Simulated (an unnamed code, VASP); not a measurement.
Two plane-wave programs on TiClF

INCAR

```
  PREC = Accurate
  ENCUT = 600
  EDIFF = 1E-7
  ISMEAR = 0
  SIGMA = 0.1
  LREAL = F
  LASPH = T
  NELM = 150
  ALGO = Normal
  ISIF = 3
  LWAVE = F
  LCHARG = F
  ISPIN = 2
  MAGMOM = 1 0 0
  LORBIT = 11
  LMAXMIX = 4
  GGA = PE
  IBRION = 2
  NSW = 90
  EDIFFG = -0.04
```

Contents of KPOINTS:

```
Automatic mesh
0
Gamma
  6 6 4
```

File POSCAR:

```
TiClF
1.0
    2.0498855000     -3.0257120300      0.0000000000
    2.0498855000      3.0257120300      0.0000000000
    0.0000000000      0.0000000000      4.3932811100
Ti Cl F
1 1 1
Direct
    0.5000000000      0.5000000000      0.0000000000
    0.5000000000      0.5000000000      0.5000000000
    0.0000000000      0.0000000000      0.0000000000
```

Input for the unnamed code:

```yaml
crystal:
  lattice:
    - [2.0498855, -3.02571203, 0.0]
    - [2.0498855, 3.02571203, 0.0]
    - [0.0, 0.0, 4.39328111]
  atoms:
    - { symbol: Ti, position: [0.5, 0.5, 0.0], spin: 1.0 }
    - { symbol: Cl, position: [0.5, 0.5, 0.5] }
    - { symbol: F, position: [0.0, 0.0, 0.0] }
basis:
  ecutwfc: 420
kpoints:
  mp_grid: { grid: [6, 6, 4] }
hamiltonian:
  xc: pbe
scf:
  occupations: { method: gaussian, width: 0.1 }
  lower_state_search: "off"
output:
  forces: true
  stress: true
  eigenvalues: true
  populations: true
magnetization:
  spin_polarized: true
relax:
  adjacent_minimum: "off"
  f_tol: 0.04
  max_steps: 70
  cell: { stress_tol: 0.4 }
```

Alike in both runs: task relaxation of cell and atoms; functional PBE; k mesh 6 × 6 × 4; occupations gaussian, width 0.1 eV; collinear spin.

```csv
,VASP,unnamed code
version,VASP 6.6.1,unnamed code
potentials or method,"VASP PAW PBE potentials, release 64 (Ti_sv, Cl, F), cutoff 600 eV","scalar-relativistic, plane waves, PAW"
valence electrons in the cell,26,26
```

VASP gave:

```
gap on the k mesh at the Fermi level, each at its own relaxed structure (eV) : none
net moment per atom (μB)                                                     : 0.66
size of the moment on the site where the two differ most (μB)                : 1.51
relaxed volume (Å³/atom)                                                     : 21.57
relaxed length of the cell vector where the two differ most in proportion (Å)              : 3.939
```

Question: Estimate the unnamed code's values.

Answer: gap on the k mesh at the Fermi level, each at its own relaxed structure (eV): none; net moment per atom (μB): 0.66; size of the moment on the site where the two differ most (μB): 1.12; relaxed volume (Å³/atom): 21.72; relaxed length of the cell vector where the two differ most in proportion (Å): 3.966.

Site moments also hang on the region over which each program counts them. A gap of «none» marks a metal or a gap that the smearing closes.

Noted on VASP's run: the volume moved by over 15 %.

Run times:

|  | unnamed code | VASP |
| --- | --- | --- |
| wall time | 66 s | not given |
| run on | 1 thread | 1 core |
| processor | Intel Xeon at 2.7 GHz | Intel Xeon 8259CL |
| launch command | `dft run input.yaml --threads 1 --pin off --max-ram 2560MiB --backend cpu --events-out ev --progress --plain --runs-dir out` | `mpirun -np 1 vasp_std > vasp.out` |

Each time is that of a single run on a shared host, so it is rough. The unnamed code's time covers its whole relaxation, of 10 steps. The unnamed code was a development build.
